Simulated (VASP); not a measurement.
Wanted: the native input for a VASP 6.6.1 run.

```yaml
Task: single point
Functional: LDA
Potentials_or_basis: VASP PAW LDA potentials, release 64 (In_d, F)
Cutoff: 520 eV
k_mesh: 6 × 6 × 6
Occupations: gaussian, width 0.02 eV
Spin: no spin polarisation
Dipole_correction: no
Further_INCAR_settings: ALGO = Normal; EDIFF = 1e-07; NBANDS = 44
```

The structure of InF3 lies in POSCAR:

```
InF3
1.0
    2.6881014937      1.5519761211      4.7784189593
   -2.6881014937      1.5519761211      4.7784189593
    0.0000000000     -3.1039522419      4.7784189594
In F
2 6
Direct
    0.0000000000      0.0000000000      0.0000000000
    0.5000000000      0.5000000000      0.5000000000
    0.8691135469      0.6308864531      0.2500000000
    0.2500000000      0.8691135469      0.6308864531
    0.6308864531      0.2500000000      0.8691135469
    0.1308864531      0.3691135469      0.7500000000
    0.7500000000      0.1308864531      0.3691135469
    0.3691135469      0.7500000000      0.1308864531
```

The input as run:

INCAR

```
SYSTEM = InF3
  PREC = Accurate
  ENCUT = 520
  EDIFF = 1E-7
  ISMEAR = 0
  SIGMA = 0.02
  LREAL = .False.
  LASPH = .True.
  NELM = 100
  ALGO = Normal
  ISIF = 2
  LWAVE = .False.
  LCHARG = .True.
  GGA = CA
  LELF = .True.
  LVHAR = .True.
  NBANDS = 44
```

KPOINTS

```
regular mesh
0
Gamma
  6 6 6
  0 0 0
```

Potentials or basis: VASP PAW LDA potentials, release 64 (In_d, F).

Launch:

```bash
$ cat potpaw_LDA.64/In_d/POTCAR potpaw_LDA.64/F/POTCAR > POTCAR
$ mpirun -np 1 vasp_std > vasp.out
```

Results of the run:

| Quantity | Value |
| --- | --- |
| Pressure | -0.7 GPa |
| Largest force | 0.038 eV/Å |
| Band gap on the k mesh | 4.21 eV (least direct gap 4.28 eV) |

Caveat: spin-orbit coupling is left out, which moves the levels of the heavy elements.

It took 3.2 min on 1 thread of Intel Xeon 8481C, on a shared host, peak memory 0.28 GiB.
